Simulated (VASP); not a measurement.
C: single point with PBE

The system is C.

```
CELL_PARAMETERS angstrom
2.60532 0.00000 0.00000
-1.30266 2.25627 0.00000
0.00000 0.00000 2.80021
ATOMIC_POSITIONS crystal
C 0.50000 0.50000 0.83333
C 0.50000 0.00000 0.50000
C 0.00000 0.50000 0.16667
```

```json
{"Program": "VASP 6.6.1", "Task": "single point", "Functional": "PBE", "Potentials or basis": "VASP PAW PBE potentials, release 64 (C)", "Cutoff": "520 eV", "k mesh": "12 × 12 × 10", "Occupations": "gaussian, width 0.02 eV", "Spin": "no spin polarisation", "Dipole correction": "no", "k mesh for the DOS": "18 × 18 × 15", "Occupations for the DOS": "tetrahedron", "Further INCAR settings": "ALGO = Normal; EDIFF = 1e-06"}
```

| Quantity | Value |
| --- | --- |
| Valence electrons inside the program's atomic spheres | C 2.46 |

Levels at points of the mesh, in eV from the valence-band top:
```tsv
k point	band 4	band 5	band 6	band 7	band 8	band 9
(0.00, 0.00, 0.00)	-6.53	-1.83	-1.83	6.87	6.87	9.45
(0.50, 0.00, 0.00)	-5.63	-5.45	-4.18	1.97	4.15	8.18
```

Wall time 23 s on 1 thread of Intel Xeon 8481C, on a shared host, peak memory 0.15 GiB.
